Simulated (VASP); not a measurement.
Wanted: the native input for a VASP 6.6.1 run.

| Quantity | Value |
| --- | --- |
| Task | single point |
| Functional | PBEsol |
| Potentials or basis | VASP PAW PBE potentials, release 64 (P, In_d) |
| Cutoff | 520 eV |
| k mesh | 8 × 8 × 1 |
| Occupations | gaussian, width 0.01 eV |
| Spin | no spin polarisation |
| Dipole correction | yes |
| Further INCAR settings | ALGO = Normal; EDIFF = 1e-07; NBANDS = 48 |

The structure of In4P5 lies in POSCAR:

```
In4P5
1.0
    4.1565024009      0.0000000000      0.0000000000
    0.0000000000      4.1565024009      0.0000000000
    0.0000000000      0.0000000000     26.7563641348
P In
5 4
Direct
    0.0000000000      0.5000000000      0.2803071435
    0.5000000000      0.0000000000      0.3901535717
    0.0000000000      0.5000000000      0.5000000000
    0.5000000000      0.0000000000      0.6098464283
    0.0000000000      0.5000000000      0.7196928565
    0.5000000000      0.5000000000      0.3352303576
    0.0000000000      0.0000000000      0.4450767859
    0.5000000000      0.5000000000      0.5549232141
    0.0000000000      0.0000000000      0.6647696424
```

One way to write it, as run:

INCAR

```
PREC = Accurate ; ENCUT = 520
EDIFF = 1E-7 ; ISMEAR = 0
SIGMA = 0.01 ; LREAL = False
LASPH = True ; NELM = 60
ALGO = Normal ; ISIF = 2
LWAVE = False ; LCHARG = False
LDIPOL = True ; IDIPOL = 3
DIPOL = 0.5 0.5 0.500 ; GGA = PS
NBANDS = 48
```

KPOINTS

```
Automatic mesh
0
Gamma
  8 8 1
```

Potentials or basis: VASP PAW PBE potentials, release 64 (P, In_d).

The run is started by

```sh
$ cat potpaw_PBE.64/P/POTCAR potpaw_PBE.64/In_d/POTCAR > POTCAR
$ mpirun -np 1 vasp_std > vasp.out
```

It gave:

| Quantity | Value |
| --- | --- |
| Largest force | 0.307 eV/Å |
| Band gap on the k mesh | zero (an odd number of electrons rules out a gap without spin polarisation) |

Caveat: the PAW data sets were made with another functional, which shifts forces and pressure a little; spin-orbit coupling is left out, which moves the levels of the heavy elements; an odd number of electrons without spin polarisation forces a metal; a magnetic or distorted state may lie lower.

It took 15 min on 1 thread of Intel Xeon 8259CL, on a shared host, peak memory 0.59 GiB.
